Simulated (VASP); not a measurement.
# ZnSe in VASP: a series of runs

Runs on ZnSe. Level: PBE+D3(BJ). Tasks: single point.

All numbers are computed with VASP 6.6.1; they aren't measurements. Logs are shortened: lines on timing, memory, paths and dates and some standing lists are left out, and cuts for length are marked.

**1. The cell of the first run**

The cell holds a slab with vacuum, 4 atoms: a = 4.065 Å, b = 4.065 Å, c = 18.012 Å, α = 90.00°, β = 90.00°, γ = 120.00°.

**2. Single point, PBE+D3(BJ)**

The input, INCAR:

```
PREC = Accurate
ENCUT = 400
EDIFF = 1E-6
ISMEAR = 0
SIGMA = 0.05
LREAL = False
LASPH = True
NELM = 120
ALGO = Normal
ISIF = 2
LWAVE = False
LCHARG = False
LDIPOL = True
IDIPOL = 3
DIPOL = 0.5 0.5 0.407
GGA = PE
IVDW = 12
NBANDS = 26
GGA_COMPAT = False
NELMDL = -8
```

The input, KPOINTS:

```
Automatic mesh
0
Gamma
  9 9 1
```

The input, POSCAR:

```
ZnSe
1.0
    4.0653987219      0.0000000000      0.0000000000
   -2.0326993610      3.5207385697      0.0000000000
    0.0000000000      0.0000000000     18.0124953652
Zn Se
2 2
Direct
    0.3333333333      0.6666666667      0.2640526804
    0.0000000000      1.0000000000      0.5641914215
    0.6666666667      0.3333333333      0.2498265737
    0.3333333333      0.6666666667      0.5499653147
```

Potentials or basis: VASP PAW PBE potentials, release 64 (Zn, Se).

On the command line:

```
$ cat potpaw_PBE.64/Zn/POTCAR potpaw_PBE.64/Se/POTCAR > POTCAR
$ mpirun -np 1 vasp_std > vasp.out
```

OUTCAR:

```text
PREC = Accurate
   ENCUT = 400
   EDIFF = 1E-6
   ISMEAR = 0
   LREAL = False
   LASPH = True
   NELM = 120
   ISIF = 2
   GGA = PE
   IVDW = 12
   NELMDL = -8
 IVDW          = 12

 ion  position               nearest neighbor table
   1  0.333  0.667  0.264-   3 2.36   3 2.36   3 2.36
   2  0.000  0.000  0.564-   4 2.36   4 2.36   4 2.36
   3  0.667  0.333  0.250-   1 2.36   1 2.36   1 2.36
   4  0.333  0.667  0.550-   2 2.36   2 2.36   2 2.36

  LATTYP: Found a hexagonal cell.
 ALAT       =     4.0653987219
 C/A-ratio  =     4.4306835805

  Lattice vectors:

 A1 = (   4.0653987219,   0.0000000000,   0.0000000000)
 A2 = (  -2.0326993610,   3.5207385697,   0.0000000000)
 A3 = (   0.0000000000,   0.0000000000,  18.0124953652)

Analysis of symmetry for initial positions (statically):
=====================================================================
 Subroutine PRICEL returns:
 Original cell was already a primitive cell.

 Routine SETGRP: Setting up the symmetry group for a
 hexagonal supercell.

 Subroutine GETGRP returns: Found  6 space group operations
 (whereof  6 operations were pure point group operations)
 out of a pool of 24 trial point group operations.

The static configuration has the point symmetry C_3v.

Analysis of symmetry for dynamics (positions and initial velocities):
=====================================================================
 Subroutine PRICEL returns:
 Original cell was already a primitive cell.

 Routine SETGRP: Setting up the symmetry group for a
 hexagonal supercell.

 Subroutine GETGRP returns: Found  6 space group operations
 (whereof  6 operations were pure point group operations)
 out of a pool of 24 trial point group operations.

The dynamic configuration has the point symmetry C_3v.

 Subroutine INISYM returns: Found  6 space group operations
 (whereof  6 operations are pure point group operations),
 and found     1 'primitive' translations

----------------------------------------------------------------------------------------

                                     Primitive cell

  volume of cell :     257.8166

  direct lattice vectors                    reciprocal lattice vectors
     4.065398722  0.000000000  0.000000000     0.245978333  0.142015657  0.000000000
    -2.032699361  3.520738570  0.000000000     0.000000000  0.284031313  0.000000000
     0.000000000  0.000000000 18.012495365     0.000000000  0.000000000  0.055517016

  length of vectors
     4.065398722  4.065398722 18.012495365     0.284031313  0.284031313  0.055517016

  position of ions in fractional coordinates (direct lattice)
     0.333333333  0.666666667  0.264052680
     0.000000000  0.000000000  0.564191421
     0.666666667  0.333333333  0.249826574
     0.333333333  0.666666667  0.549965315

  ion indices of the primitive-cell ions
   primitive index   ion index
                 1           1
                 2           2
                 3           3
                 4           4

----------------------------------------------------------------------------------------

 KPOINTS: Automatic mesh

Automatic generation of k-mesh.
 Grid dimensions read from file:
 generate k-points for:    9    9    1

 Generating k-lattice:

  Cartesian coordinates                     Fractional coordinates (reciprocal lattice)
     0.027330926  0.015779517  0.000000000     0.111111111 -0.000000000  0.000000000
     0.000000000  0.031559035  0.000000000     0.000000000  0.111111111  0.000000000
     0.000000000  0.000000000  0.055517016     0.000000000  0.000000000  1.000000000

  Length of vectors
     0.031559035  0.031559035  0.055517016

  Shift w.r.t. Gamma in fractional coordinates (k-lattice)
     0.000000000  0.000000000  0.000000000

 Subroutine IBZKPT returns following result:
 ===========================================

 Found     12 irreducible k-points:

 Following reciprocal coordinates:
            Coordinates               Weight
  0.000000  0.000000  0.000000      1.000000
  0.111111  0.000000  0.000000      6.000000
  0.222222  0.000000  0.000000      6.000000
  0.333333  0.000000  0.000000      6.000000
  0.444444  0.000000  0.000000      6.000000
  0.111111  0.111111  0.000000      6.000000
  0.222222  0.111111  0.000000     12.000000
  0.333333  0.111111  0.000000     12.000000
  0.444444  0.111111  0.000000      6.000000
  0.222222  0.222222  0.000000      6.000000
  0.333333  0.222222  0.000000     12.000000
  0.333333  0.333333  0.000000      2.000000
   k-points           NKPTS =     12   k-points in BZ     NKDIM =     12   number of bands    NBANDS=     26
   number of dos      NEDOS =    301   number of ions     NIONS =      4
   total plane-waves  NPLWV =  94080
   dimension x,y,z NGX =    28 NGY =   28 NGZ =  120
   dimension x,y,z NGXF=    56 NGYF=   56 NGZF=  240
   ions per type =               2   2
   NGX,Y,Z   is equivalent  to a cutoff of  11.45, 11.45, 11.08 a.u.
   NGXF,Y,Z  is equivalent  to a cutoff of  22.90, 22.90, 22.15 a.u.
 SYSTEM =  unknown system
   PREC   = accura    normal or accurate (medium, high low for compatibility)
   ISTART =      0    job   : 0-new  1-cont  2-samecut
   ICHARG =      2    charge: 1-file 2-atom 10-const
   ISPIN  =      1    spin polarized calculation?
   LNONCOLLINEAR =      F non collinear calculations
   LSORBIT =      F    spin-orbit coupling
   LASPH  =      T    aspherical Exc in radial PAW
   ENCUT  =  400.0 eV  29.40 Ry    5.42 a.u.   6.63  6.63 29.37*2*pi/ulx,y,z
   NELM   =    120;   NELMIN=  2; NELMDL= -8     # of ELM steps
   EDIFF  = 0.1E-05   stopping-criterion for ELM
   LREAL  =      F    real-space projection
   EDIFFG = 0.1E-04   stopping-criterion for IOM
   NSW    =      0    number of steps for IOM
   IBRION =     -1    ionic relax: 0-MD 1-quasi-New 2-CG
   NFREE  =      0    steps in history (QN), initial steepest desc. (CG)
   ISIF   =      2    stress and relaxation
   ISYM   =      2    0-nonsym 1-usesym 2-fastsym
   POTIM  = 0.5000    time-step for ionic-motion
   TEBEG  =    0.0;   TEEND  =   0.0 temperature during run
   PSTRESS=    0.0 pullay stress
   NELECT =      36.0000    total number of electrons
   NUPDOWN=      -1.0000    fix difference up-down
   EMIN   =  10.00;   EMAX   =-10.00  energy-range for DOS
   EFERMI =   0.00;   METHOD = LEGACY
   ISMEAR =     0;   SIGMA  =   0.05  broadening in eV -4-tet -1-fermi 0-gaus
   EFERMI_NEDOS =   21; number of points for ismear=-14 and -15
   IALGO  =     38    algorithm
   IMIX   =      4    mixing-type and parameters
     AMIX     =   0.40;   BMIX     =  1.00
     AMIX_MAG =   1.60;   BMIX_MAG =  1.00
  volume/ion in A,a.u.               =      64.45       434.96
  Fermi-wavevector in a.u.,A,eV,Ry     =   0.849321  1.604985  9.814519  0.721347
  Thomas-Fermi vector in A             =   1.965124
   LORBIT       =      0    0 simple, 1 ext, 2 COOP (PROOUT), +10 PAW based schemes
   GGA     = PE    functional components
   LHFCALC =     F    Hartree Fock is set to
   AEXX    =    0.0000 exact exchange contribution
   IVDW    =    12    specifies the selected vdW correction
   LEPSILON=     F    determine dielectric tensor
   LRPA    =     F    only Hartree local field effects (RPA)
 non-spin polarized calculation
 Gauss-broadening in eV      SIGMA  =   0.05
  energy-cutoff  :      400.00
  volume of cell :      257.82
 maximum number of plane-waves:      4763
 NGX is ok and might be reduce to    28
   NGX = 13   NGY = 13   NGZ = 59

 number of electron      36.0000046 magnetization

 dipolmoment           0.000000      0.000000     -0.087338 electrons x Angstroem

 Free energy of the ion-electron system (eV)
  ---------------------------------------------------
  ext. energy  EPLUGINS =         0.00000000
  ---------------------------------------------------
  free energy    TOTEN  =       -11.09396040 eV

  energy without entropy =      -11.09396040  energy(sigma->0) =      -11.09396040

 E-fermi :  -2.9101     XC(G=0):  -4.2685

 val. band max:       -3.1528016853   @ k =   0.0000   0.0000   0.0000
 cond. band min:      -1.8353364083   @ k =   0.0000   0.0000   0.0000
 fundamental gap:      1.3174652770
 Fermi energy:        -2.9101335189

 k-point     1 :       0.0000    0.0000    0.0000
  band No.  band energies     occupation
      1     -15.9418      2.00000
      2     -15.3795      2.00000
      3     -10.0438      2.00000
      4     -10.0438      2.00000
      5      -9.6052      2.00000
      6      -9.6052      2.00000
[... 18 lines left out ...]
     25       2.9403      0.00000
     26       3.3621      0.00000

 k-point     2 :       0.1111    0.0000    0.0000
  band No.  band energies     occupation
      1     -15.8802      2.00000
      2     -15.3178      2.00000
      3     -10.0418      2.00000
      4     -10.0175      2.00000
      5      -9.6195      2.00000
      6      -9.6062      2.00000
[... 18 lines left out ...]
     25       3.2713      0.00000
     26       3.4003      0.00000

 k-point     3 :       0.2222    0.0000    0.0000
  band No.  band energies     occupation
      1     -15.7163      2.00000
      2     -15.1539      2.00000
      3     -10.0219      2.00000
      4      -9.9480      2.00000
      5      -9.6507      2.00000
      6      -9.6086      2.00000
[... 224 lines left out ...]
 k-point    11 :       0.3333    0.2222    0.0000
  band No.  band energies     occupation
      1     -15.3112      2.00000
      2     -14.7487      2.00000
      3      -9.8814      2.00000
      4      -9.7591      2.00000
      5      -9.6940      2.00000
      6      -9.6261      2.00000
[... 18 lines left out ...]
     25       4.3432      0.00000
     26       4.7048      0.00000

 k-point    12 :       0.3333    0.3333    0.0000
  band No.  band energies     occupation
      1     -15.2728      2.00000
      2     -14.7102      2.00000
      3      -9.8584      2.00000
      4      -9.7534      2.00000
      5      -9.6947      2.00000
      6      -9.6351      2.00000
[... 18 lines left out ...]
     25       4.5834      0.00000
     26       4.6197      0.00000

------------------------ aborting loop because EDIFF is reached ----------------------------------------

 vacuum level on the upper side and lower side of the slab       (xc-potential included)        -0.687         0.337

 Edisp (eV)   -0.61707

 E8    (eV) :    -0.2634

  FORCE on cell =-STRESS in cart. coord.  units (eV):
  Direction    XX          YY          ZZ          XY          YZ          ZX
  --------------------------------------------------------------------------------------
  -------------------------------------------------------------------------------------
  Total       0.00433     0.00433    -0.47262    -0.00000    -0.00000     0.00000
  in kB       0.02688     0.02688    -2.93704    -0.00000    -0.00000     0.00000
  external pressure =       -0.96 kB  Pullay stress =        0.00 kB

 VOLUME and BASIS-vectors are now :
 -----------------------------------------------------------------------------
  energy-cutoff  :      400.00
  volume of cell :      257.82
      direct lattice vectors                 reciprocal lattice vectors
     4.065398722  0.000000000  0.000000000     0.245978333  0.142015657  0.000000000
    -2.032699361  3.520738570  0.000000000     0.000000000  0.284031313  0.000000000
     0.000000000  0.000000000 18.012495365     0.000000000  0.000000000  0.055517016

 POSITION                                       TOTAL-FORCE (eV/Angst)
 -----------------------------------------------------------------------------------
     -0.00000      2.34716      4.75625        -0.000000      0.000000      0.044474
      0.00000      0.00000     10.16250         0.000000     -0.000000     -0.014798
      2.03270      1.17358      4.50000         0.000000      0.000000      0.016503
     -0.00000      2.34716      9.90625         0.000000     -0.000000     -0.046180
 -----------------------------------------------------------------------------------
    total drift:                               -0.000006      0.000002      0.003841

  FREE ENERGIE OF THE ION-ELECTRON SYSTEM (eV)
  ---------------------------------------------------
  free  energy   TOTEN  =       -11.7110304708 eV

  energy  without entropy=      -11.7110304708  energy(sigma->0) =      -11.71103047

 vacuum level on the upper side and lower side of the slab         1.767         2.847
```

Wall time 56 s (1 thread of Intel Xeon 6975P-C (Granite Rapids), shared host); peak memory 0.32 GiB.

Results:

```yaml
Free_energy: -11.7110 eV
Largest_force: 0.046 eV/Å
Band_gap_on_the_k_mesh: 1.32 eV, direct
Dispersion_energy_per_atom: -0.154 eV
```

Forces on the atoms (eV/Å):
```
Zn   0.000  0.000  0.044
Zn   0.000  0.000 -0.015
Se   0.000  0.000  0.017
Se   0.000  0.000 -0.046
```

**3. Single point, PBE+D3(BJ)**

INCAR, as its differences from that of step 2:

```diff
@@ -11,8 +11,11 @@
 LWAVE = False
-LCHARG = False
+LCHARG = True
 LDIPOL = True
 IDIPOL = 3
-DIPOL = 0.5 0.5 0.407
+DIPOL = 0.5 0.5 0.357
 GGA = PE
 IVDW = 12
+LELF = True
+LVHAR = True
+LVACPOTAV = True
 NBANDS = 26
```

KPOINTS is that of step 2.

The input, POSCAR:

```
ZnSe
1.0
    4.0653987219      0.0000000000      0.0000000000
   -2.0326993610      3.5207385697      0.0000000000
    0.0000000000      0.0000000000     18.0124953652
Zn Se
2 2
Direct
    0.3333333333      0.6666666667      0.2640526804
    0.3333333333      0.6666666667      0.4642607921
    0.6666666667      0.3333333333      0.2498265737
    0.6666666667      0.3333333333      0.4500346853
```

Potentials or basis: VASP PAW PBE potentials, release 64 (Zn, Se).

On the command line:

```
$ cat potpaw_PBE.64/Zn/POTCAR potpaw_PBE.64/Se/POTCAR > POTCAR
$ mpirun -np 1 vasp_std > vasp.out
```

Wall time 60 s (1 thread of Intel Xeon 6975P-C (Granite Rapids), shared host); peak memory 0.32 GiB.

It converged, with:

```
Free energy                : -11.6634 eV
Largest force              : 0.385 eV/Å
Band gap on the k mesh     : 0.78 eV, indirect (least direct gap 1.20 eV)
Dispersion energy per atom : -0.201 eV
```

Forces in eV/Å, atoms in the order of the input:
```
Zn   0.000  0.000 -0.067
Zn   0.000  0.000  0.135
Se   0.000  0.000 -0.385
Se   0.000  0.000  0.317
```

Levels at points of the mesh, in eV from the valence-band top:
```tsv
k point	band 14	band 15	band 16	band 17	band 18	band 19	band 20	band 21	band 22	band 23
(0.00, 0.00, 0.00)	-1.33	-0.94	-0.94	-0.42	-0.42	0.78	1.73	4.15	5.37	5.60
```
